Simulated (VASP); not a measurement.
# Ga2O (I4/mcm) in VASP: relaxation of cell and atoms with PBE

Aim: the relaxation of cell and atoms of Ga2O with PBE.

Program: VASP 6.6.1. These are calculated values, not measurements. Logs are shortened: lines on timing, memory, paths and dates and some standing lists are left out, and cuts for length are marked.

## Step 1: The cell of the first run

It takes space group I4/mcm (No. 140, tetragonal). Conventional cell: a = 5.893 Å, b = 5.893 Å, c = 4.878 Å, α = 90.00°, β = 90.00°, γ = 90.00°. Within 3.3 Å of Ga (site symmetry m2m) lie 4 O at 2.53 Å and 11 Ga at 2.68 to 3.13 Å. Within 3.2 Å of O (site symmetry 422) lie 2 O at 2.44 Å and 8 Ga at 2.53 Å.

The cell was generated, and may not be a known phase.

## Step 2: Relaxation of cell and atoms, PBE, collinear spin, ferromagnetic start

File INCAR:

```
SYSTEM = Ga2O
PREC = Accurate ; ENCUT = 600
EDIFF = 1E-6 ; ISMEAR = 0
SIGMA = 0.1 ; LREAL = .False.
LASPH = .True. ; NELM = 150
ALGO = Normal ; ISIF = 3
LWAVE = .False. ; LCHARG = .False.
ISPIN = 2 ; MAGMOM = 0 0 0 0 1 1
LORBIT = 11 ; GGA = PE
IBRION = 2 ; NSW = 90
EDIFFG = -0.04
```

File KPOINTS:

```
Automatic mesh
0
Gamma
  4 4 4
  0 0 0
```

File POSCAR:

```
Ga2O
1.0
   -2.9466476400      2.9466476400      2.4389633600
    2.9466476400     -2.9466476400      2.4389633600
    2.9466476400      2.9466476400     -2.4389633600
Ga O
4 2
Direct
    0.1606607400      0.6606607400      0.8213214900
    0.3393392600      0.1606607400      0.5000000000
    0.6606607400      0.8393392600      0.5000000000
    0.8393392600      0.3393392600      0.1786785100
    0.7500000000      0.7500000000      0.0000000000
    0.2500000000      0.2500000000      0.0000000000
```

Potentials or basis: VASP PAW PBE potentials, release 64 (Ga_d, O).

Run with:

```console
$ cat potpaw_PBE.64/Ga_d/POTCAR potpaw_PBE.64/O/POTCAR > POTCAR
$ mpirun -np 1 vasp_std > vasp.out
```

OUTCAR:

```text
SYSTEM = Ga2O
   PREC = Accurate
   ENCUT = 600
   EDIFF = 1E-6
   ISMEAR = 0
   LREAL = .False.
   LASPH = .True.
   NELM = 150
   ISIF = 3
   ISPIN = 2
   LORBIT = 11
   GGA = PE
   IBRION = 2
   NSW = 90
   EDIFFG = -0.04

 ion  position               nearest neighbor table
   1  0.161  0.661  0.821-   4 2.68   4 2.86   4 2.86
   2  0.339  0.161  0.500-   3 2.68   3 2.86   3 2.86
   3  0.661  0.839  0.500-   2 2.68   2 2.86   2 2.86
   4  0.839  0.339  0.179-   1 2.68   1 2.86   1 2.86
   5  0.750  0.750  0.000-
   6  0.250  0.250  0.000-

  LATTYP: Found a body centered tetragonal cell.
 ALAT       =     5.8932952800
 C/A-ratio  =     0.8277078423

  Lattice vectors:

 A1 = (  -2.9466476400,   2.9466476400,   2.4389633600)
 A2 = (   2.9466476400,  -2.9466476400,   2.4389633600)
 A3 = (   2.9466476400,   2.9466476400,  -2.4389633600)

Analysis of symmetry for initial positions (statically):
=====================================================================
 Subroutine PRICEL returns:
 Original cell was already a primitive cell.

 Routine SETGRP: Setting up the symmetry group for a
 body centered tetragonal supercell.

 Subroutine GETGRP returns: Found 16 space group operations
 (whereof  8 operations were pure point group operations)
 out of a pool of 16 trial point group operations.

The static configuration has the point symmetry C_4h.
 The point group associated with its full space group is D_4h.

Analysis of symmetry for dynamics (positions and initial velocities):
=====================================================================
 Subroutine PRICEL returns:
 Original cell was already a primitive cell.

 Routine SETGRP: Setting up the symmetry group for a
 body centered tetragonal supercell.

 Subroutine GETGRP returns: Found 16 space group operations
 (whereof  8 operations were pure point group operations)
 out of a pool of 16 trial point group operations.

The dynamic configuration has the point symmetry C_4h.
 The point group associated with its full space group is D_4h.

Analysis of structural, dynamic, and magnetic symmetry:
=====================================================================
 Subroutine PRICEL returns:
 Original cell was already a primitive cell.

 Routine SETGRP: Setting up the symmetry group for a
 body centered tetragonal supercell.

 Subroutine GETGRP returns: Found 16 space group operations
 (whereof  8 operations were pure point group operations)
 out of a pool of 16 trial point group operations.

The overall configuration has the point symmetry C_4h.
 The point group associated with its full space group is D_4h.

 Subroutine INISYM returns: Found 16 space group operations
 (whereof  8 operations are pure point group operations),
 and found     1 'primitive' translations

----------------------------------------------------------------------------------------

                                     Primitive cell

  volume of cell :      84.7075

  direct lattice vectors                    reciprocal lattice vectors
    -2.946647640  2.946647640  2.438963360     0.000000000  0.169684354  0.205005130
     2.946647640 -2.946647640  2.438963360     0.169684354  0.000000000  0.205005130
     2.946647640  2.946647640 -2.438963360     0.169684354  0.169684354  0.000000000

  length of vectors
     4.828458025  4.828458025  4.828458025     0.266120054  0.266120054  0.239969914

  position of ions in fractional coordinates (direct lattice)
     0.160660740  0.660660740  0.821321490
     0.339339260  0.160660740  0.500000000
     0.660660740  0.839339260  0.500000000
     0.839339260  0.339339260  0.178678510
     0.750000000  0.750000000  0.000000000
     0.250000000  0.250000000  0.000000000

  ion indices of the primitive-cell ions
   primitive index   ion index
                 1           1
                 2           2
                 3           3
                 4           4
                 5           5
                 6           6

----------------------------------------------------------------------------------------

 KPOINTS: Automatic mesh

Automatic generation of k-mesh.
 Grid dimensions read from file:
 generate k-points for:    4    4    4

 Generating k-lattice:

  Cartesian coordinates                     Fractional coordinates (reciprocal lattice)
     0.000000000  0.042421088  0.051251282     0.250000000  0.000000000 -0.000000000
     0.042421088  0.000000000  0.051251282     0.000000000  0.250000000 -0.000000000
     0.042421088  0.042421088  0.000000000     0.000000000  0.000000000  0.250000000

  Length of vectors
     0.066530013  0.066530013  0.059992479

  Shift w.r.t. Gamma in fractional coordinates (k-lattice)
     0.000000000  0.000000000  0.000000000

 Subroutine IBZKPT returns following result:
 ===========================================

 Found     13 irreducible k-points:

 Following reciprocal coordinates:
            Coordinates               Weight
  0.000000  0.000000  0.000000      1.000000
  0.250000  0.000000 -0.000000      8.000000
  0.500000  0.000000 -0.000000      4.000000
  0.250000  0.250000 -0.000000      8.000000
  0.500000  0.250000 -0.000000     16.000000
 -0.250000  0.250000  0.000000      4.000000
  0.500000  0.500000 -0.000000      2.000000
  0.250000  0.250000  0.250000      2.000000
 -0.250000  0.250000  0.250000      4.000000
  0.500000  0.500000  0.250000      4.000000
 -0.250000  0.500000  0.250000      8.000000
 -0.250000 -0.250000  0.250000      2.000000
  0.500000  0.500000  0.500000      1.000000
   k-points           NKPTS =     13   k-points in BZ     NKDIM =     13   number of bands    NBANDS=     39
   number of dos      NEDOS =    301   number of ions     NIONS =      6
   total plane-waves  NPLWV =  64000
   dimension x,y,z NGX =    40 NGY =   40 NGZ =   40
   dimension x,y,z NGXF=    80 NGYF=   80 NGZF=   80
   ions per type =               4   2
   NGX,Y,Z   is equivalent  to a cutoff of  13.77, 13.77, 13.77 a.u.
   NGXF,Y,Z  is equivalent  to a cutoff of  27.54, 27.54, 27.54 a.u.
 SYSTEM =  Ga2O
   PREC   = accura    normal or accurate (medium, high low for compatibility)
   ISTART =      0    job   : 0-new  1-cont  2-samecut
   ICHARG =      2    charge: 1-file 2-atom 10-const
   ISPIN  =      2    spin polarized calculation?
   LNONCOLLINEAR =      F non collinear calculations
   LSORBIT =      F    spin-orbit coupling
   LASPH  =      T    aspherical Exc in radial PAW
   ENCUT  =  600.0 eV  44.10 Ry    6.64 a.u.   9.64  9.64  9.64*2*pi/ulx,y,z
   NELM   =    150;   NELMIN=  2; NELMDL= -5     # of ELM steps
   EDIFF  = 0.1E-05   stopping-criterion for ELM
   LREAL  =      F    real-space projection
   EDIFFG = -.4E-01   stopping-criterion for IOM
   NSW    =     90    number of steps for IOM
   IBRION =      2    ionic relax: 0-MD 1-quasi-New 2-CG
   NFREE  =      1    steps in history (QN), initial steepest desc. (CG)
   ISIF   =      3    stress and relaxation
   ISYM   =      2    0-nonsym 1-usesym 2-fastsym
   POTIM  = 0.5000    time-step for ionic-motion
   TEBEG  =    0.0;   TEEND  =   0.0 temperature during run
   PSTRESS=    0.0 pullay stress
   NELECT =      64.0000    total number of electrons
   NUPDOWN=      -1.0000    fix difference up-down
   EMIN   =  10.00;   EMAX   =-10.00  energy-range for DOS
   EFERMI =   0.00;   METHOD = LEGACY
   ISMEAR =     0;   SIGMA  =   0.10  broadening in eV -4-tet -1-fermi 0-gaus
   EFERMI_NEDOS =   21; number of points for ismear=-14 and -15
   IALGO  =     38    algorithm
   IMIX   =      4    mixing-type and parameters
     AMIX     =   0.40;   BMIX     =  1.00
     AMIX_MAG =   1.60;   BMIX_MAG =  1.00
  volume/ion in A,a.u.               =      14.12        95.27
  Fermi-wavevector in a.u.,A,eV,Ry     =   1.491057  2.817689 30.249168  2.223251
  Thomas-Fermi vector in A             =   2.603760
   LORBIT       =     11    0 simple, 1 ext, 2 COOP (PROOUT), +10 PAW based schemes
   GGA     = PE    functional components
   LHFCALC =     F    Hartree Fock is set to
   AEXX    =    0.0000 exact exchange contribution
   IVDW    =     0    specifies the selected vdW correction
   LEPSILON=     F    determine dielectric tensor
   LRPA    =     F    only Hartree local field effects (RPA)
 conjugate gradient relaxation of ions
 spin polarized calculation
 Gauss-broadening in eV      SIGMA  =   0.10
  energy-cutoff  :      600.00
  volume of cell :       84.71
 maximum number of plane-waves:      2877
 NGX is ok and might be reduce to    40

--------------------------------------- Ionic step        1  -------------------------------------------

 number of electron      64.0000000 magnetization       2.0000000

 number of electron      63.9999992 magnetization      -0.0045988

 Free energy of the ion-electron system (eV)
  ---------------------------------------------------
  ext. energy  EPLUGINS =         0.00000000
  ---------------------------------------------------
  free energy    TOTEN  =       -21.83279084 eV

  energy without entropy =      -21.79631636  energy(sigma->0) =      -21.81455360

------------------------ aborting loop because EDIFF is reached ----------------------------------------

  FORCE on cell =-STRESS in cart. coord.  units (eV):
  Direction    XX          YY          ZZ          XY          YZ          ZX
  --------------------------------------------------------------------------------------
  -------------------------------------------------------------------------------------
  Total       -1.0777306     -1.0777306      6.5403817      0.0000000     -0.0000000      0.0000000
  in kB      -20.3844547    -20.3844547    123.7063517      0.0000000     -0.0000000      0.0000000
  external PRESSURE =      27.6458141 kB  Pullay stress =       0.0000000 kB
[... 105 lines left out ...]
  FREE ENERGIE OF THE ION-ELECTRON SYSTEM (eV)
  ---------------------------------------------------
  free  energy   TOTEN  =       -22.7595240191 eV

  energy  without entropy=      -22.7576733675  energy(sigma->0) =      -22.75859869

[... ionic steps 4 to 11 ...]

--------------------------------------- Ionic step       12  -------------------------------------------

 number of electron      64.0000002 magnetization      -0.0000001

 number of electron      64.0000002 magnetization       0.0000001

------------------------ aborting loop because EDIFF is reached ----------------------------------------

  FORCE on cell =-STRESS in cart. coord.  units (eV):
  Direction    XX          YY          ZZ          XY          YZ          ZX
  --------------------------------------------------------------------------------------
  -------------------------------------------------------------------------------------
  Total       -0.0786485     -0.0786485     -0.0231951      0.0000000     -0.0000000      0.0000000
  in kB       -1.4149788     -1.4149788     -0.4173063      0.0000000     -0.0000000      0.0000000
  external PRESSURE =      -1.0824213 kB  Pullay stress =       0.0000000 kB
[... 69 lines left out ...]
--------------------------------------- Ionic step       14  -------------------------------------------

 number of electron      64.0000006 magnetization       0.0000000

 number of electron      64.0000006 magnetization      -0.0000000

 Free energy of the ion-electron system (eV)
  ---------------------------------------------------
  ext. energy  EPLUGINS =         0.00000000
  ---------------------------------------------------
  free energy    TOTEN  =       -23.18677445 eV

  energy without entropy =      -23.18433862  energy(sigma->0) =      -23.18555653

 E-fermi :   5.2810     XC(G=0): -11.1837

 val. band max:        5.1798911002   @ k =  -0.2500  -0.2500   0.2500
 cond. band min:       5.4170357208   @ k =  -0.2500   0.5000   0.2500
 fundamental gap:      0.2371446206
 Fermi energy:         5.2810234685

 spin component 1

 k-point     1 :       0.0000    0.0000    0.0000
  band No.  band energies     occupation
      1     -13.0668      1.00000
      2     -12.4206      1.00000
      3      -9.6467      1.00000
      4      -9.5985      1.00000
      5      -9.5985      1.00000
      6      -9.5844      1.00000
[... 535 lines left out ...]
     38       8.9800      0.00000
     39      12.9679      0.00000
 Fermi energy:         5.2810234685

 spin component 2

 k-point     1 :       0.0000    0.0000    0.0000
  band No.  band energies     occupation
      1     -13.0668      1.00000
      2     -12.4206      1.00000
      3      -9.6467      1.00000
      4      -9.5985      1.00000
      5      -9.5985      1.00000
      6      -9.5844      1.00000
[... 568 lines left out ...]
  FREE ENERGIE OF THE ION-ELECTRON SYSTEM (eV)
  ---------------------------------------------------
  free  energy   TOTEN  =       -23.1867744544 eV

  energy  without entropy=      -23.1843386156  energy(sigma->0) =      -23.18555653

 reached required accuracy - stopping structural energy minimisation

 total charge

# of ion       s       p       d       tot
------------------------------------------
    1        1.053   0.420   9.978  11.451
    2        1.053   0.420   9.978  11.451
    3        1.053   0.420   9.978  11.451
    4        1.053   0.420   9.978  11.451
    5        1.607   3.245   0.000   4.852
    6        1.607   3.245   0.000   4.852
--------------------------------------------------
tot          7.427   8.170  39.912  55.510

 magnetization (x)

# of ion       s       p       d       tot
------------------------------------------
    1        0.000  -0.000   0.000   0.000
    2        0.000  -0.000   0.000   0.000
    3        0.000  -0.000   0.000   0.000
    4        0.000  -0.000   0.000   0.000
    5        0.000  -0.000   0.000  -0.000
    6        0.000  -0.000   0.000  -0.000
--------------------------------------------------
tot          0.000  -0.000   0.000  -0.000
```

Wall time 23 min (1 thread of AMD EPYC 7R13 (Zen 3), shared host); peak memory 0.29 GiB.

Results:

- Free energy: -23.1868 eV
- Relaxed volume: 14.83 Å³/atom
- Relaxed cell: a = 4.878 Å, b = 4.878 Å, c = 4.878 Å, α = 111.60°, β = 111.60°, γ = 105.30°
- Space group after relaxing (to 0.1 Å): I4/mcm (No. 140)
- Energy gained by relaxing: 225.7 meV/atom
- Ionic steps: 14
- Pressure after relaxing: 0.1 GPa
- Largest force after relaxing: 0.028 eV/Å
- Band gap on the k mesh: zero (filled and empty bands overlap)
- Net moment: 0.00 μB per cell
- Valence electrons inside the program's atomic spheres: Ga 11.45; O 4.85

Forces on the atoms (eV/Å):
```
Ga   0.020  0.020  0.000
Ga   0.020 -0.020  0.000
Ga  -0.020  0.020  0.000
Ga  -0.020 -0.020  0.000
O    0.000  0.000  0.000
O    0.000  0.000  0.000
```

The path:
| step | energy change (eV) | largest force (eV/Å) | pressure (GPa) | volume (Å³) |
| --- | --- | --- | --- | --- |
| 1 | 0.0000 | 0.6541 | 2.76 | 84.71 |
| 2 | -0.4793 | 0.6148 | -0.20 | 87.62 |
| 3 | -0.9267 | 0.5277 | -2.85 | 91.04 |
| 4 | -1.1581 | 0.2915 | -5.66 | 97.24 |
| 5 | -1.1634 | 0.3334 | -5.17 | 95.99 |
| 6 | -1.3311 | 0.0318 | 0.69 | 87.66 |
| 7 | -1.3388 | 0.0959 | -0.51 | 89.08 |
| 8 | -1.3473 | 0.0720 | 0.14 | 88.48 |
| 9 | -1.3492 | 0.0590 | 0.55 | 88.07 |
| 10 | -1.3528 | 0.0554 | -0.08 | 88.94 |
| 11 | -1.3529 | 0.0534 | -0.27 | 89.10 |
| 12 | -1.3529 | 0.0543 | -0.11 | 89.05 |
| 13 | -1.3529 | 0.0536 | -0.20 | 89.08 |
| 14 | -1.3540 | 0.0279 | 0.06 | 88.98 |

Final structure:
```xyz
6
Lattice="-2.7418 2.7418 2.9591 2.7418 -2.7418 2.9591 2.7418 2.7418 -2.9591" Properties=species:S:1:pos:R:3 pbc="T T T"
Ga    3.7597    1.0179    0.0000
Ga    1.0179    1.7238    0.0000
Ga    1.7238    1.0179    2.9591
Ga   -1.0179    1.7238    2.9591
O     0.0000    0.0000    4.4386
O     0.0000    0.0000    1.4795
```

Levels at points of the mesh, in eV from the Fermi level:
Spin up:
```csv
k point,band 28,band 29,band 30,band 31,band 32,band 33,band 34,band 35,band 36,band 37
"(0.00, 0.00, 0.00)",-4.46,-2.53,-2.50,-2.50,-2.41,-1.01,1.89,3.24,3.24,4.32
"(0.50, 0.00, 0.00)",-4.37,-2.01,-2.01,-0.17,-0.17,0.46,0.46,3.02,3.02,5.41
"(0.50, 0.50, 0.00)",-4.04,-2.88,-2.20,-1.44,0.55,1.38,2.20,2.62,3.55,4.90
"(0.50, 0.50, 0.50)",-3.01,-2.02,-1.78,-1.41,0.66,0.66,1.57,2.40,2.46,2.46
```
Spin down:
| k point | band 28 | band 29 | band 30 | band 31 | band 32 | band 33 | band 34 | band 35 | band 36 | band 37 |
| --- | --- | --- | --- | --- | --- | --- | --- | --- | --- | --- |
| (0.00, 0.00, 0.00) | -4.46 | -2.53 | -2.50 | -2.50 | -2.41 | -1.01 | 1.89 | 3.24 | 3.24 | 4.32 |
| (0.50, 0.00, 0.00) | -4.37 | -2.01 | -2.01 | -0.17 | -0.17 | 0.46 | 0.46 | 3.02 | 3.02 | 5.41 |
| (0.50, 0.50, 0.00) | -4.04 | -2.88 | -2.20 | -1.44 | 0.55 | 1.38 | 2.20 | 2.62 | 3.55 | 4.90 |
| (0.50, 0.50, 0.50) | -3.01 | -2.02 | -1.78 | -1.41 | 0.66 | 0.66 | 1.57 | 2.40 | 2.46 | 2.46 |

Caveat: the k points lie up to 0.39 Å⁻¹ apart in the final cell, too coarse for converged energies and pressures of a metal.

The gap in the log of VASP goes by the Fermi energy; the results here count the filled bands.